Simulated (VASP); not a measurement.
# Be16Se7S9 (P1) in VASP: single point with HSE06

Aim: the single point of Be16Se7S9 with HSE06.

All numbers are computed with VASP 6.6.1; they aren't measurements. Logs are shortened: lines on timing, memory, paths and dates and some standing lists are left out, and cuts for length are marked.

## (1) The cell of the first run

The typed cell holds 64 atoms: a = 9.930 Å, b = 9.930 Å, c = 9.930 Å, α = 90.00°, β = 90.00°, γ = 90.00°.

## (2) Single point, HSE06

Input file POSCAR:

```
Be16Se7S9
1.0
    9.9303450000      0.0000000000      0.0000000000
    0.0000000000      9.9303450000      0.0000000000
    0.0000000000      0.0000000000      9.9303450000
Be Se S
32 14 18
Direct
    0.9986900000      0.0023680000      0.9997900000
    0.9995880000      0.0031470000      0.5004500000
    0.0040130000      0.4952370000      0.0045820000
    0.9986260000      0.4902020000      0.5003690000
    0.4986080000      0.0026730000      0.9897450000
    0.4995200000      0.0031530000      0.5010730000
    0.5043930000      0.4949410000      0.9945170000
    0.4988110000      0.4902170000      0.5007270000
    0.2501520000      0.2484530000      0.9897160000
    0.2493320000      0.2493260000      0.4997450000
    0.2445290000      0.7437360000      0.0050190000
    0.2502310000      0.7604390000      0.5017450000
    0.7501910000      0.2593620000      0.0000730000
    0.7495350000      0.2478630000      0.5018650000
    0.7442970000      0.7551780000      0.9942640000
    0.7500480000      0.7591290000      0.4995480000
    0.2502280000      0.0029570000      0.2608160000
    0.2543540000      0.0071500000      0.7430490000
    0.2396780000      0.4990910000      0.2509590000
    0.2501200000      0.4905750000      0.7483240000
    0.7502610000      0.0024080000      0.2608090000
    0.7442580000      0.9989100000      0.7428600000
    0.7497490000      0.4907930000      0.2508390000
    0.7501790000      0.4899700000      0.7481590000
    0.9939760000      0.2537600000      0.2557490000
    0.0045420000      0.2534160000      0.7434920000
    0.0091210000      0.7495990000      0.2513240000
    0.9933570000      0.7547370000      0.7431440000
    0.4978580000      0.2488050000      0.2605040000
    0.5005720000      0.2486440000      0.7475950000
    0.5055560000      0.7550840000      0.2559480000
    0.4975250000      0.7598660000      0.7479880000
    0.1248540000      0.1284600000      0.1280360000
    0.1247810000      0.6242210000      0.6235550000
    0.6248000000      0.1271910000      0.1266450000
    0.6260360000      0.6241090000      0.1255640000
    0.6247160000      0.6254770000      0.6247930000
    0.3734570000      0.3737030000      0.1254280000
    0.3747860000      0.8775210000      0.1266100000
    0.8746810000      0.8758360000      0.1282420000
    0.3735410000      0.6254080000      0.3769580000
    0.3747390000      0.6242100000      0.8733140000
    0.8735470000      0.1286190000      0.8709070000
    0.8760020000      0.6241640000      0.3757730000
    0.8748980000      0.6229250000      0.8746050000
    0.1262560000      0.8772610000      0.8718900000
    0.1262950000      0.1275510000      0.6222810000
    0.1234130000      0.6225670000      0.1271420000
    0.6236840000      0.1262320000      0.6236010000
    0.3749070000      0.3699540000      0.6247770000
    0.3761930000      0.8819140000      0.6235670000
    0.8763170000      0.3750830000      0.1271570000
    0.8751310000      0.3710010000      0.6237540000
    0.8734350000      0.8806480000      0.6220340000
    0.3747410000      0.1262870000      0.3809670000
    0.3763070000      0.1273660000      0.8690980000
    0.8748300000      0.1273600000      0.3797260000
    0.1232400000      0.3724030000      0.3770220000
    0.1252230000      0.3734470000      0.8732040000
    0.1251080000      0.8792630000      0.3786930000
    0.6259850000      0.3708660000      0.3785710000
    0.6252410000      0.3725130000      0.8720350000
    0.6249330000      0.8806150000      0.3798480000
    0.6232260000      0.8793480000      0.8702800000
```

Input file INCAR.step1:

```
SYSTEM = Be16Se7S9
PREC = Accurate ; ENCUT = 520
EDIFF = 1E-5 ; ISMEAR = -1
SIGMA = 0.05 ; LREAL = Auto
LASPH = .TRUE. ; NELM = 120
ALGO = Normal ; ISIF = 2
LWAVE = .TRUE. ; LCHARG = .FALSE.
NBANDS = 166 ; GGA = PE
GGA_COMPAT = .FALSE.
```

Input file INCAR.step2:

```
SYSTEM = Be16Se7S9
PREC = Accurate ; ENCUT = 520
EDIFF = 1E-6 ; ISMEAR = -1
SIGMA = 0.05 ; LREAL = Auto
LASPH = .TRUE. ; NELM = 120
ALGO = Normal ; ISIF = 2
LWAVE = .FALSE. ; LCHARG = .FALSE.
GGA = PE ; LHFCALC = .TRUE.
HFSCREEN = 0.2079 ; PRECFOCK = Fast
NBANDS = 166 ; ISTART = 1
GGA_COMPAT = .FALSE.
```

Input file KPOINTS:

```
regular mesh
0
G
  1 1 1
  0 0 0
```

Potentials or basis: VASP PAW PBE potentials, release 64 (Be, Se, S).

Launch:

```
$ cat potpaw_PBE.64/Be/POTCAR potpaw_PBE.64/Se/POTCAR potpaw_PBE.64/S/POTCAR > POTCAR
$ cp INCAR.step1 INCAR
$ mpirun -np 1 vasp_gam > vasp.out
$ cp INCAR.step2 INCAR
$ mpirun -np 1 vasp_gam > vasp.out
```

OUTCAR:

```text
SYSTEM = Be16Se7S9
   PREC = Accurate
   ENCUT = 520
   EDIFF = 1E-6
   ISMEAR = -1
   LREAL = Auto
   LASPH = .TRUE.
   NELM = 120
   ISIF = 2
   GGA = PE
   LHFCALC = .TRUE.
   HFSCREEN = 0.2079
   PRECFOCK = Fast
   ISTART = 1

 ion  position               nearest neighbor table
   1  0.999  0.002  1.000-  40 2.17  43 2.18  33 2.18  46 2.18
   2  1.000  0.003  0.500-  57 2.12  54 2.12  60 2.13  47 2.14
   3  0.004  0.495  0.005-  48 2.12  52 2.12  59 2.15  45 2.22
   4  0.999  0.490  0.500-  58 2.10  53 2.10  44 2.19  34 2.20
   5  0.499  0.003  0.990-  64 2.11  56 2.11  39 2.21  35 2.22
   6  0.500  0.003  0.501-  51 2.10  55 2.11  63 2.12  49 2.12
[... 56 lines left out ...]
  63  0.625  0.881  0.380-  21 2.10  16 2.10  31 2.11   6 2.12
  64  0.623  0.879  0.870-   5 2.11  32 2.11  22 2.11  15 2.12

  LATTYP: Found a simple cubic cell.
 ALAT       =     9.9303450000

  Lattice vectors:

 A1 = (   9.9303450000,   0.0000000000,   0.0000000000)
 A2 = (   0.0000000000,   9.9303450000,   0.0000000000)
 A3 = (   0.0000000000,   0.0000000000,   9.9303450000)

Analysis of symmetry for initial positions (statically):
=====================================================================
 Subroutine PRICEL returns:
 Original cell was already a primitive cell.

 Routine SETGRP: Setting up the symmetry group for a
 simple cubic supercell.

 Subroutine GETGRP returns: Found  1 space group operations
 (whereof  1 operations were pure point group operations)
 out of a pool of 48 trial point group operations.

The static configuration has the point symmetry C_1 .

Analysis of symmetry for dynamics (positions and initial velocities):
=====================================================================
 Subroutine PRICEL returns:
 Original cell was already a primitive cell.

 Routine SETGRP: Setting up the symmetry group for a
 simple cubic supercell.

 Subroutine GETGRP returns: Found  1 space group operations
 (whereof  1 operations were pure point group operations)
 out of a pool of 48 trial point group operations.

The dynamic configuration has the point symmetry C_1 .

 Subroutine INISYM returns: Found  1 space group operations
 (whereof  1 operations are pure point group operations),
 and found     1 'primitive' translations

----------------------------------------------------------------------------------------

                                     Primitive cell

  volume of cell :     979.2487

  direct lattice vectors                    reciprocal lattice vectors
     9.930345000  0.000000000  0.000000000     0.100701436  0.000000000  0.000000000
     0.000000000  9.930345000  0.000000000     0.000000000  0.100701436  0.000000000
     0.000000000  0.000000000  9.930345000     0.000000000  0.000000000  0.100701436

  length of vectors
     9.930345000  9.930345000  9.930345000     0.100701436  0.100701436  0.100701436

  position of ions in fractional coordinates (direct lattice)
     0.998690000  0.002368000  0.999790000
     0.999588000  0.003147000  0.500450000
     0.004013000  0.495237000  0.004582000
     0.998626000  0.490202000  0.500369000
     0.498608000  0.002673000  0.989745000
     0.499520000  0.003153000  0.501073000
[... 56 lines left out ...]
     0.624933000  0.880615000  0.379848000
     0.623226000  0.879348000  0.870280000

  ion indices of the primitive-cell ions
   primitive index   ion index
                 1           1
                 2           2
                 3           3
                 4           4
                 5           5
                 6           6
[... 56 lines left out ...]
                63          63
                64          64

----------------------------------------------------------------------------------------

 KPOINTS: regular mesh

Automatic generation of k-mesh.
 Grid dimensions read from file:
 generate k-points for:    1    1    1

 Generating k-lattice:

  Cartesian coordinates                     Fractional coordinates (reciprocal lattice)
     0.100701436  0.000000000  0.000000000     1.000000000  0.000000000  0.000000000
     0.000000000  0.100701436  0.000000000     0.000000000  1.000000000  0.000000000
     0.000000000  0.000000000  0.100701436     0.000000000  0.000000000  1.000000000

  Length of vectors
     0.100701436  0.100701436  0.100701436

  Shift w.r.t. Gamma in fractional coordinates (k-lattice)
     0.000000000  0.000000000  0.000000000

 Subroutine IBZKPT returns following result:
 ===========================================

 Found      1 irreducible k-points:

 Following reciprocal coordinates:
            Coordinates               Weight
  0.000000  0.000000  0.000000      1.000000
   k-points           NKPTS =      1   k-points in BZ     NKDIM =      1   number of bands    NBANDS=    166
   number of dos      NEDOS =    301   number of ions     NIONS =     64
   total plane-waves  NPLWV = 512000
   dimension x,y,z NGX =    80 NGY =   80 NGZ =   80
   dimension x,y,z NGXF=   160 NGYF=  160 NGZF=  160
   ions per type =              32  14  18
   NGX,Y,Z   is equivalent  to a cutoff of  13.39, 13.39, 13.39 a.u.
   NGXF,Y,Z  is equivalent  to a cutoff of  26.79, 26.79, 26.79 a.u.
 SYSTEM =  Be16Se7S9
   PREC   = accura    normal or accurate (medium, high low for compatibility)
   ISTART =      1    job   : 0-new  1-cont  2-samecut
   ICHARG =      0    charge: 1-file 2-atom 10-const
   ISPIN  =      1    spin polarized calculation?
   LNONCOLLINEAR =      F non collinear calculations
   LSORBIT =      F    spin-orbit coupling
   LASPH  =      T    aspherical Exc in radial PAW
   ENCUT  =  520.0 eV  38.22 Ry    6.18 a.u.  18.46 18.46 18.46*2*pi/ulx,y,z
   NELM   =    120;   NELMIN=  2; NELMDL=  0     # of ELM steps
   EDIFF  = 0.1E-05   stopping-criterion for ELM
   LREAL  =      T    real-space projection
   EDIFFG = 0.1E-04   stopping-criterion for IOM
   NSW    =      0    number of steps for IOM
   IBRION =     -1    ionic relax: 0-MD 1-quasi-New 2-CG
   NFREE  =      0    steps in history (QN), initial steepest desc. (CG)
   ISIF   =      2    stress and relaxation
   ISYM   =      3    0-nonsym 1-usesym 2-fastsym
   POTIM  = 0.5000    time-step for ionic-motion
   TEBEG  =    0.0;   TEEND  =   0.0 temperature during run
   PSTRESS=    0.0 pullay stress
   NELECT =     256.0000    total number of electrons
   NUPDOWN=      -1.0000    fix difference up-down
   EMIN   =  10.00;   EMAX   =-10.00  energy-range for DOS
   EFERMI =   0.00;   METHOD = LEGACY
   ISMEAR =    -1;   SIGMA  =   0.05  broadening in eV -4-tet -1-fermi 0-gaus
   EFERMI_NEDOS =   21; number of points for ismear=-14 and -15
   IALGO  =     38    algorithm
   IMIX   =      1    mixing-type and parameters
     AMIX     =   0.40;   BMIX     =  1.00
     AMIX_MAG =   1.60;   BMIX_MAG =  1.00
  volume/ion in A,a.u.               =      15.30       103.25
  Fermi-wavevector in a.u.,A,eV,Ry     =   1.046784  1.978135 14.908681  1.095757
  Thomas-Fermi vector in A             =   2.181637
   LORBIT       =      0    0 simple, 1 ext, 2 COOP (PROOUT), +10 PAW based schemes
   GGA     = PE    functional components
   LHFCALC =     T    Hartree Fock is set to
   PRECFOCK=fast      Normal, Fast or Accurate (Low or Medium for compatibility)
   ENCUT4O =  -1.0   cutoff for four orbital integrals eV
   NKREDX  =     1    reduce k-point grid by
   NKREDY  =     1    reduce k-point grid by
   NKREDZ  =     1    reduce k-point grid by
   AEXX    =    0.2500 exact exchange contribution
   HFSCREEN=    0.2079 screening length (either q_TF or 0.3 A-1)
   HFSCREENC=   0.2079 screening length for correlation (either q_TF or 0.3 A-1)
   ENCUTFOCK=  -1.0 apply spherical cutoff to Coloumb kernel
   IVDW    =     0    specifies the selected vdW correction
   LEPSILON=     F    determine dielectric tensor
   LRPA    =     F    only Hartree local field effects (RPA)
 non-spin polarized calculation
  energy-cutoff  :      520.00
  volume of cell :      979.25
 maximum number of plane-waves:     13097
 NGX is ok and might be reduce to    80

 number of electron     255.9999998 magnetization

 Free energy of the ion-electron system (eV)
  ---------------------------------------------------
  ext. energy  EPLUGINS =         0.00000000
  ---------------------------------------------------
  free energy    TOTEN  =      -344.51213470 eV

  energy without entropy =     -344.51213470  energy(sigma->0) =     -344.51213470

 E-fermi :   4.6300     XC(G=0):  -8.0060

 val. band max:        3.3922024943   @ k =   0.0000   0.0000   0.0000
 cond. band min:       6.9162579993   @ k =   0.0000   0.0000   0.0000
 fundamental gap:      3.5240555050
 Fermi energy:         4.6300078810

 k-point     1 :       0.0000    0.0000    0.0000
  band No.  band energies     occupation
      1     -11.8990      2.00000
      2     -11.0627      2.00000
      3     -11.0107      2.00000
      4     -10.9873      2.00000
      5     -10.9799      2.00000
      6     -10.9212      2.00000
[... 132 lines left out ...]
    139       8.8382      0.00000
    140       8.8523      0.00000
 [bands above 140 left out]

------------------------ aborting loop because EDIFF is reached ----------------------------------------

  FORCE on cell =-STRESS in cart. coord.  units (eV):
  Direction    XX          YY          ZZ          XY          YZ          ZX
  --------------------------------------------------------------------------------------
  -------------------------------------------------------------------------------------
  Total        7.8009949      7.6977897      7.7654911     -0.4641940     -0.5633906     -0.5198164
  in kB       12.7634348     12.5945779     12.7053461     -0.7594814     -0.9217797     -0.8504867
  external PRESSURE =      12.6877862 kB  Pullay stress =       0.0000000 kB

 VOLUME and BASIS-vectors are now :
 -----------------------------------------------------------------------------
  energy-cutoff  :      520.00
  volume of cell :      979.25
      direct lattice vectors                 reciprocal lattice vectors
     9.930345000  0.000000000  0.000000000     0.100701436  0.000000000  0.000000000
     0.000000000  9.930345000  0.000000000     0.000000000  0.100701436  0.000000000
     0.000000000  0.000000000  9.930345000     0.000000000  0.000000000  0.100701436

 POSITION                                       TOTAL-FORCE (eV/Angst)
 -----------------------------------------------------------------------------------
      9.91734      0.02352      9.92826         0.042344      0.036655      0.033019
      9.92625      0.03125      4.96964         0.030880      0.044952      0.028863
      0.03985      4.91787      0.04550         0.012558      0.041167      0.020225
      9.91670      4.86787      4.96884         0.044634      0.058488      0.021966
      4.95135      0.02654      9.82851         0.033540      0.041215      0.057029
      4.96041      0.03131      4.97583         0.026180      0.053050      0.035082
[... 56 lines left out ...]
      6.20580      8.74481      3.77202        -0.006730     -0.040695     -0.028781
      6.18885      8.73223      8.64218        -0.053236     -0.041262     -0.045136
 -----------------------------------------------------------------------------------
    total drift:                                0.000529     -0.028549      0.008290

  FREE ENERGIE OF THE ION-ELECTRON SYSTEM (eV)
  ---------------------------------------------------
  free  energy   TOTEN  =      -344.5121347034 eV

  energy  without entropy=     -344.5121347033  energy(sigma->0) =     -344.51213470
```

Wall time 27 min (1 thread of Intel Xeon 8259CL, shared host); peak memory 1.2 GiB.

Results:

* Free energy: -344.5121 eV
* Pressure: 1.3 GPa
* Largest force: 0.098 eV/Å
* Band gap on the k mesh: 3.52 eV

Forces in eV/Å, atoms in the order of the input:
```
Be   0.042  0.037  0.033
Be   0.031  0.045  0.029
Be   0.013  0.041  0.020
Be   0.045  0.058  0.022
Be   0.034  0.041  0.057
Be   0.026  0.053  0.035
Be   0.007  0.046  0.052
Be   0.029  0.056  0.028
Be   0.031  0.035  0.066
Be   0.035  0.018  0.038
Be   0.055  0.052  0.012
Be   0.027  0.003  0.015
Be   0.036 -0.012  0.023
Be   0.038  0.031  0.024
Be   0.054  0.007  0.058
Be   0.030  0.011  0.025
Be   0.024  0.042 -0.001
Be   0.029  0.030  0.033
Be   0.059  0.030  0.026
Be   0.032  0.059  0.033
Be   0.030  0.037 -0.002
Be   0.053  0.068  0.047
Be   0.045  0.061  0.028
Be   0.043  0.055  0.039
Be   0.059  0.004  0.016
Be   0.009  0.013  0.041
Be  -0.006  0.028  0.024
Be   0.066  0.021  0.041
Be   0.030  0.024 -0.005
Be   0.023  0.026  0.033
Be  -0.004  0.014  0.006
Be   0.035 -0.001  0.026
Se  -0.039 -0.039 -0.034
Se  -0.043 -0.040 -0.031
Se  -0.026 -0.012 -0.015
Se  -0.017 -0.036 -0.046
Se  -0.028 -0.028 -0.025
Se  -0.032 -0.027 -0.038
Se  -0.022 -0.038 -0.010
Se  -0.025 -0.017 -0.032
Se  -0.028 -0.010 -0.008
Se  -0.029 -0.051 -0.033
Se  -0.026 -0.037 -0.020
Se  -0.019 -0.043 -0.015
Se  -0.048 -0.041 -0.038
Se  -0.068 -0.030 -0.018
S   -0.025 -0.030 -0.028
S   -0.029 -0.046 -0.026
S   -0.033 -0.058 -0.028
S   -0.026 -0.018 -0.032
S   -0.038 -0.026 -0.029
S   -0.057 -0.012 -0.040
S   -0.036 -0.025 -0.032
S   -0.056 -0.055 -0.030
S   -0.028 -0.045 -0.025
S   -0.030 -0.037 -0.046
S   -0.040 -0.035 -0.024
S   -0.058 -0.007 -0.024
S   -0.016 -0.020 -0.040
S   -0.006 -0.046 -0.025
S   -0.044 -0.024 -0.020
S   -0.027 -0.020 -0.033
S   -0.007 -0.041 -0.029
S   -0.053 -0.041 -0.045
```

Caveat: the k points lie up to 0.63 Å⁻¹ apart; the PAW data sets were made with another functional, which shifts forces and pressure a little. A k mesh can miss the band edges.
